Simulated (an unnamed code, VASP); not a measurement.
**One calculation of CsI, two programs**

Contents of INCAR:

```
PREC     = Accurate       # precision mode
ENCUT    = 500            # plane-wave cutoff, eV
EDIFF    = 1E-6           # SCF threshold, eV
ISMEAR   = -1             # smearing method
SIGMA    = 0.05           # smearing width, eV
LREAL    = F              # projectors in reciprocal space
LASPH    = T              # aspherical terms in the spheres
NELM     = 120            # most SCF steps
ALGO     = Normal         # electronic algorithm
ISIF     = 2              # what is computed and relaxed
LWAVE    = F              # write WAVECAR
LCHARG   = F              # write CHGCAR
GGA      = RE             # functional
IVDW     = 13             # dispersion correction
NBANDS   = 15             # bands
GGA_COMPAT= F
```

The input KPOINTS:

```
regular mesh
0
Gamma
  6 6 6
```

The input POSCAR:

```
CsI
1.0
    4.5969439277      0.0000000000      0.0000000000
    0.0000000000      4.5969439277      0.0000000000
    0.0000000000      0.0000000000      4.5969439277
Cs I
1 1
Direct
    0.0000000000      0.0000000000      0.0000000000
    0.5000000000      0.5000000000      0.5000000000
```

input.yaml

```yaml
crystal:
  lattice:
    - [4.5969439277, 0.0, 0.0]
    - [0.0, 4.5969439277, 0.0]
    - [0.0, 0.0, 4.5969439277]
  atoms:
    - { symbol: Cs, position: [0.0, 0.0, 0.0] }
    - { symbol: I, position: [0.5, 0.5, 0.5] }
hamiltonian:
  xc: revpbe
  pseudopotentials: { kind: paw }
  dispersion: d4
kpoints:
  mp_grid: { grid: [6, 6, 6] }
scf:
  occupations: { method: fermi_dirac, width: 0.05 }
output:
  forces: true
  stress: true
  eigenvalues: true
```

Alike in both runs: task single point; functional revPBE; dispersion D4; k mesh 6 × 6 × 6; occupations fermi-dirac, width 0.05 eV; no spin polarisation.

|  | VASP | unnamed code |
| --- | --- | --- |
| version | VASP 6.6.1 | unnamed code |
| potentials or method | VASP PAW PBE potentials, release 64 (Cs_sv, I) | unnamed-code PAW |
| plane-wave cutoff (eV) | 500 | 420 |
| valence electrons in the cell | 16 | 26 |

The unnamed code gave:

* gap on the k mesh at the Fermi level (eV): 4.05
* least direct gap on the mesh (eV): 4.14
* pressure (GPa): 0.5

Q: Estimate VASP's values.

A: gap on the k mesh at the Fermi level (eV): 4.04; least direct gap on the mesh (eV): 4.13; pressure (GPa): 0.5.

VASP's potentials were made for PBE, not for revPBE. VASP's potentials hold 16 valence electrons a cell and the unnamed code's 26, so a difference there can come from the potentials and not from the codes.

Spin-orbit coupling is off throughout.

Run times:

|  | VASP | unnamed code |
| --- | --- | --- |
| wall time | not given | 1 s |
| run on | 1 core | 2 threads |
| processor | Intel Xeon 6975P-C (Granite Rapids) | Arm Neoverse V2 |
| launch command | `mpirun -np 1 vasp_std > vasp.out` | `dft run input.yaml --threads 2 --pin off --max-ram 5120MiB --backend cpu --events-out ev --progress --plain --runs-dir out` |

Each time is that of a single run on a shared host, so it is rough. A run may also have computed things that aren't shown. The unnamed code was a development build. These times show the scale of the cost.
